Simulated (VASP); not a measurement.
Set up this calculation in VASP 6.6.1, as the native input.

- Task: single point
- Functional: LDA
- Potentials or basis: VASP PAW LDA potentials, release 64 (Fe_sv)
- Cutoff: 690 eV
- k mesh: 17 × 17 × 9
- Occupations: fermi-dirac, width 0.1 eV
- Spin: no spin polarisation
- Dipole correction: no
- Further INCAR settings: ALGO = Normal; EDIFF = 1e-06; NBANDS = 23

The structure of Fe lies in POSCAR:

```
Fe
1.0
    2.3755641191      0.0000000000      0.0000000000
   -1.1877820596      2.0572988754      0.0000000000
    0.0000000000      0.0000000000      3.7542975085
Fe
2
Direct
    0.3333333333      0.6666666667      0.2500000000
    0.6666666667      0.3333333333      0.7500000000
```

This isn't the form of Fe at room conditions, which is bcc.

The input as run:

INCAR

```
PREC = Accurate
ENCUT = 690
EDIFF = 1E-6
ISMEAR = -1
SIGMA = 0.1
LREAL = F
LASPH = T
NELM = 120
ALGO = Normal
ISIF = 2
LWAVE = F
LCHARG = F
NBANDS = 23
GGA_COMPAT = F
```

KPOINTS

```
Automatic mesh
0
Gamma
  17 17 9
```

Potentials or basis: VASP PAW LDA potentials, release 64 (Fe_sv).

Launch:

```sh
$ cat potpaw_LDA.64/Fe_sv/POTCAR > POTCAR
$ mpirun -np 1 vasp_std > vasp.out
```

It gave:

```json
{
 "Pressure": "14.1 GPa",
 "Band gap on the k mesh": "zero (bands 16 and 17 overlap by 2.22 eV)"
}
```

Caveat: the cell stands under pressure; the run has no spin polarisation.

It took 31 s on 1 thread of Intel(R) Xeon(R) 6975P-C (Granite Rapids), on a shared host, peak memory 0.18 GiB.
